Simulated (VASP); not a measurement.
# SrTa2O6 (a cell with a defect) in VASP: settings compared

Aim: see how the results for SrTa2O6 (a cell with a defect) move with the level of theory and the settings. Levels: PBEsol, RPBE, PBEsol+D3(BJ), PBE. Tasks: single point.

Program: VASP 6.6.1. These are calculated values, not measurements. Logs are shortened: lines on timing, memory, paths and dates and some standing lists are left out, and cuts for length are marked.

### 1 The cell of the first run

The cell holds a defect, 9 atoms: a = 7.971 Å, b = 3.985 Å, c = 3.985 Å, α = 90.00°, β = 90.00°, γ = 90.00°.

### 2 Single point, PBEsol, collinear spin, ferromagnetic start

Contents of INCAR:

```
SYSTEM = SrTa2O6
PREC = Accurate ; ENCUT = 520
EDIFF = 1E-6 ; ISMEAR = -1
SIGMA = 0.05 ; LREAL = .FALSE.
LASPH = .TRUE. ; NELM = 200
ALGO = Normal ; ISIF = 2
LWAVE = .FALSE. ; LCHARG = .FALSE.
ISPIN = 2 ; MAGMOM = 3 0 0 0 0 0 0 0 0
LORBIT = 11 ; LMAXMIX = 4
GGA = PS ; NBANDS = 48
NELECT = 69.0 ; GGA_COMPAT = .FALSE.
```

Contents of KPOINTS:

```
Automatic mesh
0
Gamma
  2 2 2
  0.5 0.5 0.5
```

Contents of POSCAR:

```
SrTa2O6
1.0
    7.9708780000      0.0000000000      0.0000000000
    0.0000000000      3.9854390000      0.0000000000
    0.0000000000      0.0000000000      3.9854390000
Sr Ta O
1 2 6
Direct
    0.4728130000      0.9962900000      0.9618580000
    0.2283070000      0.4599520000      0.4729550000
    0.7549270000      0.5199920000      0.4934450000
    0.2691240000      0.4616500000      0.9647370000
    0.7501810000      0.4488880000      0.9815130000
    0.0068800000      0.5080110000      0.4726980000
    0.5022260000      0.5061430000      0.4949850000
    0.2449110000      0.0125500000      0.5343760000
    0.7515830000      0.0114310000      0.4817840000
```

Potentials or basis: VASP PAW PBE potentials, release 64 (Sr_sv, Ta_pv, O).

Launch:

```bash
$ cat potpaw_PBE.64/Sr_sv/POTCAR potpaw_PBE.64/Ta_pv/POTCAR potpaw_PBE.64/O/POTCAR > POTCAR
$ mpirun -np 1 vasp_std > vasp.out
```

OUTCAR:

```text
SYSTEM = SrTa2O6
   PREC = Accurate
   ENCUT = 520
   EDIFF = 1E-6
   ISMEAR = -1
   LREAL = .FALSE.
   LASPH = .TRUE.
   NELM = 200
   ISIF = 2
   ISPIN = 2
   LORBIT = 11
   GGA = PS
   NELECT = 69.0

 ion  position               nearest neighbor table
   1  0.473  0.996  0.962-   4 2.46   8 2.49   4 2.68   7 2.71   7 2.77   5 2.85   7 2.90   8 2.92
                             9 2.93   7 2.95   9 3.04   5 3.11   2 3.32   2 3.37   3 3.48   2 3.49
   2  0.228  0.460  0.473-   6 1.78   8 1.80   4 1.99   4 2.05   7 2.19   8 2.22   1 3.32   1 3.37
                             1 3.49   1 3.54
   3  0.755  0.520  0.493-   9 1.96   5 1.97   6 2.01   7 2.02   9 2.03   5 2.06   1 3.48   1 3.59
                             1 3.63   1 3.73
   4  0.269  0.462  0.965-   2 1.99   2 2.05   1 2.46   1 2.68
   5  0.750  0.449  0.982-   3 1.97   3 2.06   1 2.85   1 3.11
   6  0.007  0.508  0.473-   2 1.78   3 2.01
   7  0.502  0.506  0.495-   3 2.02   2 2.19   1 2.71   1 2.77   1 2.90   1 2.95
   8  0.245  0.013  0.534-   2 1.80   2 2.22   1 2.49   1 2.92
   9  0.752  0.011  0.482-   3 1.96   3 2.03   1 2.93   1 3.04

  LATTYP: Found a simple tetragonal cell.
 ALAT       =     3.9854390000
 C/A-ratio  =     2.0000000000

  Lattice vectors:

 A1 = (   0.0000000000,   3.9854390000,   0.0000000000)
 A2 = (   0.0000000000,   0.0000000000,   3.9854390000)
 A3 = (   7.9708780000,   0.0000000000,   0.0000000000)

Analysis of symmetry for initial positions (statically):
=====================================================================
 Subroutine PRICEL returns:
 Original cell was already a primitive cell.

 Routine SETGRP: Setting up the symmetry group for a
 simple tetragonal supercell.

 Subroutine GETGRP returns: Found  1 space group operations
 (whereof  1 operations were pure point group operations)
 out of a pool of 16 trial point group operations.

The static configuration has the point symmetry C_1 .

Analysis of symmetry for dynamics (positions and initial velocities):
=====================================================================
 Subroutine PRICEL returns:
 Original cell was already a primitive cell.

 Routine SETGRP: Setting up the symmetry group for a
 simple tetragonal supercell.

 Subroutine GETGRP returns: Found  1 space group operations
 (whereof  1 operations were pure point group operations)
 out of a pool of 16 trial point group operations.

The dynamic configuration has the point symmetry C_1 .

Analysis of structural, dynamic, and magnetic symmetry:
=====================================================================
 Subroutine PRICEL returns:
 Original cell was already a primitive cell.

 Routine SETGRP: Setting up the symmetry group for a
 simple tetragonal supercell.

 Subroutine GETGRP returns: Found  1 space group operations
 (whereof  1 operations were pure point group operations)
 out of a pool of 16 trial point group operations.

The overall configuration has the point symmetry C_1 .

 Subroutine INISYM returns: Found  1 space group operations
 (whereof  1 operations are pure point group operations),
 and found     1 'primitive' translations

----------------------------------------------------------------------------------------

                                     Primitive cell

  volume of cell :     126.6072

  direct lattice vectors                    reciprocal lattice vectors
     7.970878000  0.000000000  0.000000000     0.125456694  0.000000000  0.000000000
     0.000000000  3.985439000  0.000000000     0.000000000  0.250913387  0.000000000
     0.000000000  0.000000000  3.985439000     0.000000000  0.000000000  0.250913387

  length of vectors
     7.970878000  3.985439000  3.985439000     0.125456694  0.250913387  0.250913387

  position of ions in fractional coordinates (direct lattice)
     0.472813000  0.996290000  0.961858000
     0.228307000  0.459952000  0.472955000
     0.754927000  0.519992000  0.493445000
     0.269124000  0.461650000  0.964737000
     0.750181000  0.448888000  0.981513000
     0.006880000  0.508011000  0.472698000
     0.502226000  0.506143000  0.494985000
     0.244911000  0.012550000  0.534376000
     0.751583000  0.011431000  0.481784000

  ion indices of the primitive-cell ions
   primitive index   ion index
                 1           1
                 2           2
                 3           3
                 4           4
                 5           5
                 6           6
                 7           7
                 8           8
                 9           9

----------------------------------------------------------------------------------------

 KPOINTS: Automatic mesh

Automatic generation of k-mesh.
 Grid dimensions read from file:
 generate k-points for:    2    2    2

 Generating k-lattice:

  Cartesian coordinates                     Fractional coordinates (reciprocal lattice)
     0.062728347  0.000000000  0.000000000     0.500000000  0.000000000  0.000000000
     0.000000000  0.125456694  0.000000000     0.000000000  0.500000000  0.000000000
     0.000000000  0.000000000  0.125456694     0.000000000  0.000000000  0.500000000

  Length of vectors
     0.062728347  0.125456694  0.125456694

  Shift w.r.t. Gamma in fractional coordinates (k-lattice)
     0.500000000  0.500000000  0.500000000

 Subroutine IBZKPT returns following result:
 ===========================================

 Found      4 irreducible k-points:

 Following reciprocal coordinates:
            Coordinates               Weight
  0.250000  0.250000  0.250000      2.000000
  0.250000 -0.250000  0.250000      2.000000
  0.250000 -0.250000 -0.250000      2.000000
  0.250000  0.250000 -0.250000      2.000000
   k-points           NKPTS =      4   k-points in BZ     NKDIM =      4   number of bands    NBANDS=     48
   number of dos      NEDOS =    301   number of ions     NIONS =      9
   total plane-waves  NPLWV =  54000
   dimension x,y,z NGX =    60 NGY =   30 NGZ =   30
   dimension x,y,z NGXF=   120 NGYF=   60 NGZF=   60
   ions per type =               1   2   6
   NGX,Y,Z   is equivalent  to a cutoff of  12.51, 12.51, 12.51 a.u.
   NGXF,Y,Z  is equivalent  to a cutoff of  25.03, 25.03, 25.03 a.u.
 SYSTEM =  SrTa2O6
   PREC   = accura    normal or accurate (medium, high low for compatibility)
   ISTART =      0    job   : 0-new  1-cont  2-samecut
   ICHARG =      2    charge: 1-file 2-atom 10-const
   ISPIN  =      2    spin polarized calculation?
   LNONCOLLINEAR =      F non collinear calculations
   LSORBIT =      F    spin-orbit coupling
   LASPH  =      T    aspherical Exc in radial PAW
   ENCUT  =  520.0 eV  38.22 Ry    6.18 a.u.  14.82  7.41  7.41*2*pi/ulx,y,z
   NELM   =    200;   NELMIN=  2; NELMDL= -5     # of ELM steps
   EDIFF  = 0.1E-05   stopping-criterion for ELM
   LREAL  =      F    real-space projection
   EDIFFG = 0.1E-04   stopping-criterion for IOM
   NSW    =      0    number of steps for IOM
   IBRION =     -1    ionic relax: 0-MD 1-quasi-New 2-CG
   NFREE  =      0    steps in history (QN), initial steepest desc. (CG)
   ISIF   =      2    stress and relaxation
   ISYM   =      2    0-nonsym 1-usesym 2-fastsym
   POTIM  = 0.5000    time-step for ionic-motion
   TEBEG  =    0.0;   TEEND  =   0.0 temperature during run
   PSTRESS=    0.0 pullay stress
   NELECT =      69.0000    total number of electrons
   NUPDOWN=      -1.0000    fix difference up-down
   EMIN   =  10.00;   EMAX   =-10.00  energy-range for DOS
   EFERMI =   0.00;   METHOD = LEGACY
   ISMEAR =    -1;   SIGMA  =   0.05  broadening in eV -4-tet -1-fermi 0-gaus
   EFERMI_NEDOS =   21; number of points for ismear=-14 and -15
   IALGO  =     38    algorithm
   IMIX   =      4    mixing-type and parameters
     AMIX     =   0.40;   BMIX     =  1.00
     AMIX_MAG =   1.60;   BMIX_MAG =  1.00
  volume/ion in A,a.u.               =      14.07        94.93
  Fermi-wavevector in a.u.,A,eV,Ry     =   1.337227  2.526992 24.329600  1.788175
  Thomas-Fermi vector in A             =   2.465792
   LORBIT       =     11    0 simple, 1 ext, 2 COOP (PROOUT), +10 PAW based schemes
   GGA     = PS    functional components
   LHFCALC =     F    Hartree Fock is set to
   AEXX    =    0.0000 exact exchange contribution
   IVDW    =     0    specifies the selected vdW correction
   LEPSILON=     F    determine dielectric tensor
   LRPA    =     F    only Hartree local field effects (RPA)
 spin polarized calculation
  energy-cutoff  :      520.00
  volume of cell :      126.61
 maximum number of plane-waves:      3410
 NGX is ok and might be reduce to    60
   NGX = 29   NGY = 15   NGZ = 15

 number of electron      69.0000003 magnetization       0.9945660

 Free energy of the ion-electron system (eV)
  ---------------------------------------------------
  ext. energy  EPLUGINS =         0.00000000
  ---------------------------------------------------
  free energy    TOTEN  =       -79.81570163 eV

  energy without entropy =      -79.77506044  energy(sigma->0) =      -79.79538103

 E-fermi :   5.4035     XC(G=0): -10.4753

 val. band max:        5.3674413042   @ k =   0.2500   0.2500  -0.2500
 cond. band min:       5.4079886703   @ k =   0.2500  -0.2500   0.2500
 fundamental gap:      0.0405473661
 Fermi energy:         5.4035442530

 spin component 1

 k-point     1 :       0.2500    0.2500    0.2500
  band No.  band energies     occupation
      1     -32.2753      1.00000
      2     -32.1150      1.00000
      3     -32.1054      1.00000
      4     -31.9735      1.00000
      5     -31.9604      1.00000
      6     -31.9307      1.00000
[... 38 lines left out ...]
     45       9.4624      0.00000
     46       9.7652      0.00000
[... 105 lines left out ...]
      5     -31.9576      1.00000
      6     -31.9240      1.00000
[... 38 lines left out ...]
     45       9.6444      0.00000
     46       9.7275      0.00000
 Fermi energy:         5.4035442530

 spin component 2

 k-point     1 :       0.2500    0.2500    0.2500
  band No.  band energies     occupation
      1     -32.1072      1.00000
      2     -31.9582      1.00000
      3     -31.8659      1.00000
      4     -31.7813      1.00000
      5     -31.6978      1.00000
      6     -31.6531      1.00000
[... 38 lines left out ...]
     45       9.5311      0.00000
     46       9.8459      0.00000
[... 105 lines left out ...]
      5     -31.6990      1.00000
      6     -31.6482      1.00000
[... 38 lines left out ...]
     45       9.7208      0.00000
     46       9.8219      0.00000
 [bands above 46 left out]

------------------------ aborting loop because EDIFF is reached ----------------------------------------

  FORCE on cell =-STRESS in cart. coord.  units (eV):
  Direction    XX          YY          ZZ          XY          YZ          ZX
  --------------------------------------------------------------------------------------
  -------------------------------------------------------------------------------------
  Total       11.8980700     10.5498582      8.5339666     -2.0907513     -0.2182227      0.2094530
  in kB      150.5665879    133.5053628    107.9948448    -26.4578443     -2.7615444      2.6505668
  external PRESSURE =     130.6889318 kB  Pullay stress =       0.0000000 kB

 VOLUME and BASIS-vectors are now :
 -----------------------------------------------------------------------------
  energy-cutoff  :      520.00
  volume of cell :      126.61
      direct lattice vectors                 reciprocal lattice vectors
     7.970878000  0.000000000  0.000000000     0.125456694  0.000000000  0.000000000
     0.000000000  3.985439000  0.000000000     0.000000000  0.250913387  0.000000000
     0.000000000  0.000000000  3.985439000     0.000000000  0.000000000  0.250913387

 POSITION                                       TOTAL-FORCE (eV/Angst)
 -----------------------------------------------------------------------------------
      3.76873      3.97065      3.83343         0.859392     -0.200857      0.115851
      1.81981      1.83311      1.88493         3.435137      3.120753     -0.209604
      6.01743      2.07240      1.96659         0.720810     -0.957688     -0.634494
      2.14515      1.83988      3.84490        -0.287851      0.893386      1.934291
      5.97960      1.78902      3.91176        -0.606773      1.502186      0.346896
      0.05484      2.02465      1.88391        -3.476265      0.385007     -0.038837
      4.00318      2.01720      1.97273        -0.667548      0.250498     -0.465337
      1.95216      0.05002      2.12972         0.589564     -4.012216     -1.277772
      5.99078      0.04556      1.92012        -0.566468     -0.981070      0.229005
 -----------------------------------------------------------------------------------
    total drift:                                0.000718     -0.000619     -0.000821

  FREE ENERGIE OF THE ION-ELECTRON SYSTEM (eV)
  ---------------------------------------------------
  free  energy   TOTEN  =       -79.8157016265 eV

  energy  without entropy=      -79.7750604382  energy(sigma->0) =      -79.79538103

 total charge

# of ion       s       p       d       tot
------------------------------------------
    1        2.002   5.766   0.254   8.021
    2        0.383   6.360   2.477   9.219
    3        0.350   6.319   2.260   8.929
    4        1.561   3.528   0.000   5.089
    5        1.562   3.493   0.000   5.055
    6        1.573   3.552   0.000   5.125
    7        1.553   3.494   0.000   5.047
    8        1.571   3.541   0.000   5.112
    9        1.569   3.490   0.000   5.059
--------------------------------------------------
tot         12.123  39.543   4.991  56.657

 magnetization (x)

# of ion       s       p       d       tot
------------------------------------------
    1        0.001   0.001   0.016   0.018
    2        0.006   0.004   0.345   0.355
    3        0.004   0.004   0.357   0.365
    4        0.002   0.005   0.000   0.007
    5        0.000   0.026   0.000   0.026
    6       -0.001  -0.019   0.000  -0.020
    7        0.001   0.001   0.000   0.002
    8        0.000   0.003   0.000   0.003
    9       -0.000   0.004   0.000   0.004
--------------------------------------------------
tot          0.013   0.029   0.718   0.761
```

Wall time 80 s (1 thread of Intel Xeon 6975P-C, shared host); peak memory 0.28 GiB.

What came out:

* Free energy: -79.8157 eV
* Largest force: 4.646 eV/Å
* Net moment: 0.99 μB per cell
* Site moments: Sr +0.02; Ta +0.35, +0.36; O +0.01, +0.03, -0.02, +0.00 μB
* Valence electrons inside the program's atomic spheres: Sr 8.02; Ta 9.22, 8.93; O 5.09, 5.05, 5.12, 5.11, 5.06

Forces in eV/Å, atoms in the order of the input:
```
Sr   0.859 -0.201  0.116
Ta   3.435  3.121 -0.210
Ta   0.721 -0.958 -0.634
O   -0.288  0.893  1.934
O   -0.607  1.502  0.347
O   -3.476  0.385 -0.039
O   -0.668  0.250 -0.465
O    0.590 -4.012 -1.278
O   -0.566 -0.981  0.229
```

Caveat: the k points lie up to 0.79 Å⁻¹ apart; the cell carries a net charge on a neutralising background, which shifts energy and pressure; the cell is charged against a uniform background, so pressure and absolute levels hang on convention; the PAW data sets were made with another functional, which shifts forces and pressure a little; spin-orbit coupling is left out, which moves the levels of the heavy elements.

### 3 Single point, RPBE, collinear spin, ferromagnetic start

Contents of INCAR:

```
SYSTEM = SrTa2O6
PREC = Accurate ; ENCUT = 520
EDIFF = 1E-6 ; ISMEAR = -1
SIGMA = 0.05 ; LREAL = .False.
LASPH = .True. ; NELM = 200
ALGO = Normal ; ISIF = 2
LWAVE = .False. ; LCHARG = .False.
ISPIN = 2 ; MAGMOM = 3 0 0 0 0 0 0 0 0
LORBIT = 11 ; LMAXMIX = 4
GGA = RP ; NELECT = 69.0
NBANDS = 48 ; GGA_COMPAT = .False.
```

KPOINTS is that of step 2.

POSCAR is that of step 2.

Potentials or basis: VASP PAW PBE potentials, release 64 (Sr_sv, Ta_pv, O).

Launch:

```bash
$ cat potpaw_PBE.64/Sr_sv/POTCAR potpaw_PBE.64/Ta_pv/POTCAR potpaw_PBE.64/O/POTCAR > POTCAR
$ mpirun -np 1 vasp_std > vasp.out
```

Run time: 70 s. Hardware: 1 thread of Intel Xeon 6975P-C, shared host; peak memory 0.28 GiB.

Results (log left out):

```
Free energy                                           : -72.4001 eV
Largest force                                         : 4.640 eV/Å
Net moment                                            : 1.00 μB per cell
Site moments                                          : Sr +0.02; Ta +0.37, +0.38; O +0.01, +0.03, -0.03, -0.00, +0.00 μB
Valence electrons inside the program's atomic spheres : Sr 8.08; Ta 9.20, 8.91; O 5.13, 5.10, 5.16, 5.09, 5.15
```

Forces on the atoms (eV/Å):
```
Sr   1.047 -0.244  0.212
Ta   3.374  3.167 -0.340
Ta   0.905 -0.875 -0.599
O   -0.346  0.970  2.064
O   -0.567  1.454  0.363
O   -3.656  0.464 -0.067
O   -0.755  0.272 -0.527
O    0.507 -4.210 -1.294
O   -0.508 -0.999  0.188
```

Levels at points of the mesh, in eV from the Fermi level:
Spin up:
```csv
k point,band 32,band 33,band 34,band 35,band 36,band 37,band 38,band 39
"(0.25, 0.25, 0.25)",-4.95,-4.68,-4.52,-0.15,0.23,0.47,0.77,1.41
```
Spin down:
```
           k point  band 32  band 33  band 34  band 35  band 36  band 37
(0.25, 0.25, 0.25)    -4.92    -4.62    -4.50     0.39     0.63     0.77
```

Caveat: the k points lie up to 0.79 Å⁻¹ apart; the cell carries a net charge on a neutralising background, which shifts energy and pressure; the cell is charged against a uniform background, so pressure and absolute levels hang on convention; the PAW data sets were made with another functional, which shifts forces and pressure a little; spin-orbit coupling is left out, which moves the levels of the heavy elements.

### 4 Single point, PBEsol+D3(BJ), collinear spin, ferromagnetic start

Contents of INCAR:

```
SYSTEM = SrTa2O6
PREC = Accurate
ENCUT = 520
EDIFF = 1E-6
ISMEAR = 1
SIGMA = 0.05
LREAL = .False.
LASPH = .True.
NELM = 200
ALGO = Normal
ISIF = 2
LWAVE = .False.
LCHARG = .False.
ISPIN = 2
MAGMOM = 3 0 0 0 0 0 0 0 0
LORBIT = 11
LMAXMIX = 4
GGA = PS
IVDW = 12
NBANDS = 48
NELECT = 69.0
GGA_COMPAT = .False.
```

KPOINTS is that of step 3.

POSCAR is that of step 3.

Launch:

```bash
$ cat potpaw_PBE.64/Sr_sv/POTCAR potpaw_PBE.64/Ta_pv/POTCAR potpaw_PBE.64/O/POTCAR > POTCAR
$ mpirun -np 1 vasp_std > vasp.out
```

Wall time 88 s (1 thread of Intel Xeon 6975P-C, shared host); peak memory 0.29 GiB.

Results (log left out):

```
Free energy                                           : -81.4870 eV
Largest force                                         : 4.559 eV/Å
Net moment                                            : 1.00 μB per cell
Site moments                                          : Sr +0.02; Ta +0.36; O +0.01, +0.03, -0.02, +0.00, -0.00 μB
Valence electrons inside the program's atomic spheres : Sr 8.02; Ta 9.22, 8.93; O 5.09, 5.06, 5.12, 5.05, 5.11
Dispersion energy per atom                            : -0.188 eV
```

Forces on the atoms (eV/Å):
```
Sr   0.895 -0.199  0.103
Ta   3.447  2.973 -0.259
Ta   0.800 -0.920 -0.621
O   -0.275  0.904  2.007
O   -0.642  1.476  0.335
O   -3.552  0.424 -0.044
O   -0.696  0.282 -0.485
O    0.582 -3.941 -1.272
O   -0.558 -0.999  0.237
```

Levels at points of the mesh, in eV from the Fermi level:
Spin up:
```tsv
k point	band 32	band 33	band 34	band 35	band 36	band 37	band 38	band 39
(0.25, 0.25, 0.25)	-4.89	-4.62	-4.47	-0.11	0.22	0.46	0.74	1.45
```
Spin down:
| k point | band 31 | band 32 | band 33 | band 34 | band 35 | band 36 | band 37 | band 38 |
| --- | --- | --- | --- | --- | --- | --- | --- | --- |
| (0.25, 0.25, 0.25) | -5.09 | -4.86 | -4.55 | -4.44 | 0.31 | 0.57 | 0.70 | 0.94 |

Caveat: the k points lie up to 0.79 Å⁻¹ apart; the cell carries a net charge on a neutralising background, which shifts energy and pressure; the cell is charged against a uniform background, so pressure and absolute levels hang on convention; three body term missing; the PAW data sets were made with another functional, which shifts forces and pressure a little; spin-orbit coupling is left out, which moves the levels of the heavy elements.

[end of part 1 of 2]
